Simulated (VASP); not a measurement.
# Li2Se (Fm-3m) in VASP: elastic constants with PBEsol

Aim: the elastic constants of Li2Se with PBEsol.

Everything below comes from runs of VASP 6.6.1. Logs are shortened: lines on timing, memory, paths and dates and some standing lists are left out, and cuts for length are marked.

## (1) The cell of the first run

The structure is cubic, space group Fm-3m (No. 225). The conventional cell has a = 5.816 Å, b = 5.816 Å, c = 5.816 Å, α = 90.00°, β = 90.00°, γ = 90.00°. Se (site symmetry m-3m) has 8 Li at 2.52 Å within 3.3 Å. Li (site symmetry -43m) has 4 Se at 2.52 Å and 6 Li at 2.91 Å within 3.3 Å.

## (2) Elastic constants, PBEsol

File INCAR:

```
SYSTEM = Li2Se
PREC     = Accurate       ! precision mode
ENCUT    = 750            ! plane-wave cutoff, eV
EDIFF    = 1E-8           ! SCF threshold, eV
ISMEAR   = 0              ! smearing method
SIGMA    = 0.01           ! smearing width, eV
LREAL    = .FALSE.        ! projectors in reciprocal space
LASPH    = .TRUE.         ! aspherical terms in the spheres
NELM     = 120            ! most SCF steps
ALGO     = Normal         ! electronic algorithm
ISIF     = 3              ! what is computed and relaxed
LWAVE    = .FALSE.        ! write WAVECAR
LCHARG   = .FALSE.        ! write CHGCAR
GGA      = PS             ! functional
IBRION   = 6              ! ionic algorithm
NFREE    = 2            
POTIM    = 0.015          ! step
NSW      = 1              ! ionic steps
GGA_COMPAT= .FALSE.
```

File KPOINTS:

```
Automatic mesh
0
G
  8 8 8
  0 0 0
```

File POSCAR:

```
Li2Se
1.0
    0.0000000000      2.9080000000      2.9080000000
    2.9080000000      0.0000000000      2.9080000000
    2.9080000000      2.9080000000      0.0000000000
Se Li
1 2
Direct
    0.0000000000      0.0000000000      0.0000000000
    0.2500000000      0.2500000000      0.2500000000
    0.7500000000      0.7500000000      0.7500000000
```

Potentials or basis: VASP PAW PBE potentials, release 64 (Se, Li_sv).

Run with:

```
$ cat potpaw_PBE.64/Se/POTCAR potpaw_PBE.64/Li_sv/POTCAR > POTCAR
$ mpirun -np 1 vasp_std > vasp.out
```

OUTCAR:

```text
SYSTEM = Li2Se
   PREC = Accurate
   ENCUT = 750
   EDIFF = 1E-8
   ISMEAR = 0
   LREAL = .FALSE.
   LASPH = .TRUE.
   NELM = 120
   ISIF = 3
   GGA = PS
   IBRION = 6
   NFREE = 2
   POTIM = 0.015
   NSW = 1

 ion  position               nearest neighbor table
   1  0.000  0.000  0.000-   2 2.52   3 2.52   3 2.52   3 2.52   3 2.52   2 2.52   2 2.52   2 2.52

   2  0.250  0.250  0.250-   1 2.52   1 2.52   1 2.52   1 2.52
   3  0.750  0.750  0.750-   1 2.52   1 2.52   1 2.52   1 2.52

  LATTYP: Found a face centered cubic cell.
 ALAT       =     5.8160000000

  Lattice vectors:

 A1 = (   0.0000000000,   2.9080000000,   2.9080000000)
 A2 = (   2.9080000000,   0.0000000000,   2.9080000000)
 A3 = (   2.9080000000,   2.9080000000,   0.0000000000)

Analysis of symmetry for initial positions (statically):
=====================================================================
 Subroutine PRICEL returns:
 Original cell was already a primitive cell.

 Routine SETGRP: Setting up the symmetry group for a
 face centered cubic supercell.

 Subroutine GETGRP returns: Found 48 space group operations
 (whereof 48 operations were pure point group operations)
 out of a pool of 48 trial point group operations.

The static configuration has the point symmetry O_h .

Analysis of symmetry for dynamics (positions and initial velocities):
=====================================================================
 Subroutine PRICEL returns:
 Original cell was already a primitive cell.

 Routine SETGRP: Setting up the symmetry group for a
 face centered cubic supercell.

 Subroutine GETGRP returns: Found 48 space group operations
 (whereof 48 operations were pure point group operations)
 out of a pool of 48 trial point group operations.

The dynamic configuration has the point symmetry O_h .

 Subroutine INISYM returns: Found 48 space group operations
 (whereof 48 operations are pure point group operations),
 and found     1 'primitive' translations

----------------------------------------------------------------------------------------

                                     Primitive cell

  volume of cell :      49.1828

  direct lattice vectors                    reciprocal lattice vectors
     0.000000000  2.908000000  2.908000000    -0.171939477  0.171939477  0.171939477
     2.908000000  0.000000000  2.908000000     0.171939477 -0.171939477  0.171939477
     2.908000000  2.908000000  0.000000000     0.171939477  0.171939477 -0.171939477

  length of vectors
     4.112533039  4.112533039  4.112533039     0.297807911  0.297807911  0.297807911

  position of ions in fractional coordinates (direct lattice)
     0.000000000  0.000000000  0.000000000
     0.250000000  0.250000000  0.250000000
     0.750000000  0.750000000  0.750000000

  ion indices of the primitive-cell ions
   primitive index   ion index
                 1           1
                 2           2
                 3           3

----------------------------------------------------------------------------------------

 KPOINTS: Automatic mesh

Automatic generation of k-mesh.
 Grid dimensions read from file:
 generate k-points for:    8    8    8

 Generating k-lattice:

  Cartesian coordinates                     Fractional coordinates (reciprocal lattice)
    -0.021492435  0.021492435  0.021492435     0.125000000  0.000000000  0.000000000
     0.021492435 -0.021492435  0.021492435     0.000000000  0.125000000  0.000000000
     0.021492435  0.021492435 -0.021492435     0.000000000  0.000000000  0.125000000

  Length of vectors
     0.037225989  0.037225989  0.037225989

  Shift w.r.t. Gamma in fractional coordinates (k-lattice)
     0.000000000  0.000000000  0.000000000

 Subroutine IBZKPT returns following result:
 ===========================================

 Found     29 irreducible k-points:

 Following reciprocal coordinates:
            Coordinates               Weight
  0.000000  0.000000  0.000000      1.000000
[... 73 lines left out ...]
 finite differences with symmetry
 non-spin polarized calculation
 Gauss-broadening in eV      SIGMA  =   0.01
  energy-cutoff  :      750.00
  volume of cell :       49.18
 maximum number of plane-waves:      2305
 NGX is ok and might be reduce to    40
   NGX = 19   NGY = 19   NGZ = 19

--------------------------------------- Ionic step        1  -------------------------------------------

 number of electron      11.9999997 magnetization

 Free energy of the ion-electron system (eV)
  ---------------------------------------------------
  ext. energy  EPLUGINS =         0.00000000
  ---------------------------------------------------
  free energy    TOTEN  =       -11.53165147 eV

  energy without entropy =      -11.53165147  energy(sigma->0) =      -11.53165147

------------------------ aborting loop because EDIFF is reached ----------------------------------------

  FORCE on cell =-STRESS in cart. coord.  units (eV):
  Direction    XX          YY          ZZ          XY          YZ          ZX
  --------------------------------------------------------------------------------------
  -------------------------------------------------------------------------------------
  Total        0.8175086      0.8175086      0.8175086      0.0000000      0.0000000      0.0000000
  in kB       26.6311372     26.6311372     26.6311372      0.0000000      0.0000000      0.0000000
  external PRESSURE =      26.6311372 kB  Pullay stress =       0.0000000 kB
[... 92 lines left out ...]
  FREE ENERGIE OF THE ION-ELECTRON SYSTEM (eV)
  ---------------------------------------------------
  free  energy   TOTEN  =       -11.5165607424 eV

  energy  without entropy=      -11.5165607424  energy(sigma->0) =      -11.51656074

[... ionic steps 4 to 14 ...]

--------------------------------------- Ionic step       15  -------------------------------------------

 number of electron      11.9999997 magnetization

------------------------ aborting loop because EDIFF is reached ----------------------------------------
[... 69 lines left out ...]
--------------------------------------- Ionic step       17  -------------------------------------------

 number of electron      11.9999999 magnetization

 Free energy of the ion-electron system (eV)
  ---------------------------------------------------
  ext. energy  EPLUGINS =         0.00000000
  ---------------------------------------------------
  free energy    TOTEN  =       -11.53131410 eV

  energy without entropy =      -11.53131410  energy(sigma->0) =      -11.53131410

 E-fermi :   1.5576     XC(G=0):  -8.7398

 val. band max:        1.5045296380   @ k =   0.0000   0.0000   0.0000
 cond. band min:       4.2332601564   @ k =   0.5000   0.5000   0.0000
 fundamental gap:      2.7287305184
 Fermi energy:         1.5575924472

 k-point     1 :       0.0000    0.0000    0.0000
  band No.  band energies     occupation
      1     -42.3899      2.00000
      2     -42.3520      2.00000
      3     -10.1893      2.00000
      4       1.4790      2.00000
      5       1.4921      2.00000
      6       1.5045      2.00000
      7       5.1448      0.00000
      8       7.0869      0.00000
      9       7.0904      0.00000
     10       7.0944      0.00000
[... 287 lines left out ...]
 k-point    24 :      -0.3750    0.2500    0.1250
  band No.  band energies     occupation
      1     -42.3703      2.00000
      2     -42.3698      2.00000
      3      -9.6764      2.00000
      4      -1.4711      2.00000
      5       0.0089      2.00000
      6       0.4162      2.00000
      7       6.8865      0.00000
      8       7.4562      0.00000
      9       9.3826      0.00000
     10      10.1889      0.00000

 [... further k-points ...]

------------------------ aborting loop because EDIFF is reached ----------------------------------------

  FORCE on cell =-STRESS in cart. coord.  units (eV):
  Direction    XX          YY          ZZ          XY          YZ          ZX
  --------------------------------------------------------------------------------------
  -------------------------------------------------------------------------------------
  Total        0.8180841      0.8181296      0.8181296      0.0000000      0.0321258      0.0000000
  in kB       26.6498848     26.6513653     26.6513653      0.0000000      1.0465276      0.0000000
  external PRESSURE =      26.6508718 kB  Pullay stress =       0.0000000 kB
[... 18 lines left out ...]
  FREE ENERGIE OF THE ION-ELECTRON SYSTEM (eV)
  ---------------------------------------------------
  free  energy   TOTEN  =       -11.5313140974 eV

  energy  without entropy=      -11.5313140974  energy(sigma->0) =      -11.53131410

 INTERNAL STRAIN TENSORS FROM STRAINED CELLS
 ============================================

 INTERNAL STRAIN TENSOR FOR ION    1 for displacements in x,y,z  (eV/Angst):
          X           Y           Z          XY          YZ          ZX
  --------------------------------------------------------------------------------
  x     0.00000     0.00000     0.00000     0.00000     0.00000    -0.00000
  y     0.00000     0.00000    -0.00000     0.00000    -0.00000     0.00000
  z    -0.00000    -0.00000     0.00000     0.00000    -0.00000     0.00000

 INTERNAL STRAIN TENSORS FROM DISPLACED ATOMS
 ============================================

 INTERNAL STRAIN TENSOR FOR ION    1 for displacements in x,y,z  (eV/Angst):
          X           Y           Z          XY          YZ          ZX
  --------------------------------------------------------------------------------
  x     0.00000     0.00000     0.00000     0.00000     0.00000     0.00000
  y     0.00000     0.00000     0.00000     0.00000     0.00000     0.00000
  z     0.00000     0.00000     0.00000     0.00000     0.00000     0.00000

 INTERNAL STRAIN TENSOR FOR ION    3 for displacements in x,y,z  (eV/Angst):
          X           Y           Z          XY          YZ          ZX
  --------------------------------------------------------------------------------
  x     0.00000    -0.00000    -0.00000     0.00000     2.14415     0.00000
  y    -0.00000    -0.00000    -0.00000     0.00000     0.00000     2.14415
  z    -0.00000    -0.00000     0.00000     2.14415     0.00000     0.00000

 Eigenvectors and eigenvalues of the dynamical matrix
 ----------------------------------------------------

   1 f  =   11.419859 THz    71.753091 2PiTHz  380.925499 cm-1    47.228721 meV
             X         Y         Z           dx          dy          dz
      0.000000  0.000000  0.000000     0.000000   -0.000000   -0.000000
      1.454000  1.454000  1.454000    -0.104627    0.188818   -0.673350
      4.362000  4.362000  4.362000     0.104627   -0.188818    0.673350
[... 43 lines left out ...]
   9 f/i=    0.001537 THz     0.009657 2PiTHz    0.051265 cm-1     0.006356 meV
             X         Y         Z           dx          dy          dz
      0.000000  0.000000  0.000000    -0.117650   -0.913924    0.001438
      1.454000  1.454000  1.454000    -0.035070   -0.272433    0.000429
      4.362000  4.362000  4.362000    -0.035070   -0.272433    0.000429

--------------------------------------------------------------------------------------------------------

 ELASTIC MODULI CONTR FROM IONIC RELAXATION (kBar)
 Direction    XX          YY          ZZ          XY          YZ          ZX
 --------------------------------------------------------------------------------
 XX          -0.0000     -0.0000      0.0000      0.0000     -0.0000      0.0000
 YY          -0.0000     -0.0000     -0.0000      0.0000      0.0000      0.0000
 ZZ           0.0000     -0.0000     -0.0000     -0.0000      0.0000      0.0000
 XY           0.0000      0.0000     -0.0000    -80.0753      0.0000     -0.0000
 YZ          -0.0000      0.0000      0.0000      0.0000    -80.0753     -0.0000
 ZX           0.0000      0.0000      0.0000     -0.0000     -0.0000    -80.0753
 --------------------------------------------------------------------------------

 TOTAL ELASTIC MODULI (kBar)
 Direction    XX          YY          ZZ          XY          YZ          ZX
 --------------------------------------------------------------------------------
 XX         781.6319    258.7028    258.7028     -0.0000      0.0000     -0.0000
 YY         258.7028    781.6319    258.7028     -0.0000     -0.0000      0.0000
 ZZ         258.7028    258.7028    781.6319      0.0000      0.0000      0.0000
 XY          -0.0000     -0.0000      0.0000    327.0685      0.0000     -0.0000
 YZ           0.0000     -0.0000      0.0000      0.0000    327.0685     -0.0000
 ZX          -0.0000      0.0000      0.0000     -0.0000     -0.0000    327.0685
 --------------------------------------------------------------------------------
```

Wall time 15 min (1 thread of Oxide Virtual Turin-like, shared host); peak memory 0.36 GiB.

What came out:

| Quantity | Value |
| --- | --- |
| Elastic constants C11, C12, C44 | 81, 29, 33 GPa |
| Voigt bulk modulus | 46 GPa |
| Highest phonon frequency at Γ, LO-TO splitting left out | 381 cm⁻¹ |

Phonon frequencies in cm⁻¹ (negative: imaginary):
```tsv
q point	frequencies
(0.000, 0.000, 0.000)	0 0 0 322 322 322 381 381 381
```

Elastic tensor in Voigt notation (GPa, in the Cartesian axes of the cell as first typed):
```
81 29 29  0  0  0
29 81 29  0  0  0
29 29 81  0  0  0
 0  0  0 33  0  0
 0  0  0  0 33  0
 0  0  0  0  0 33
```

Clamped-ion elastic tensor (GPa):
```
81 29 29  0  0  0
29 81 29  0  0  0
29 29 81  0  0  0
 0  0  0 41  0  0
 0  0  0  0 41  0
 0  0  0  0  0 41
```

On the elastic constants: the cell is under a pressure of 2.7 GPa, the mean of the first three numbers on the first "in kB" line of OUTCAR. By convention, VASP's IBRION = 6 tables give the curvature of the energy in logarithmic strain, while the moduli and stability follow from the slopes of stress against strain. In a stressed cell the two differ by the pressure in the nine constants of the upper-left block (C11, C12, …, C33). So 2.7 GPa was added to those nine, and the others, such as C44, are unchanged. That makes C11 81 GPa in place of 78, and the Voigt bulk modulus 46 GPa in place of 43. The table in the OUTCAR excerpt is as VASP printed it.

Caveat: the cell is under stress, which shifts elastic constants; the PAW data sets were made with another functional, which shifts forces and pressure a little.
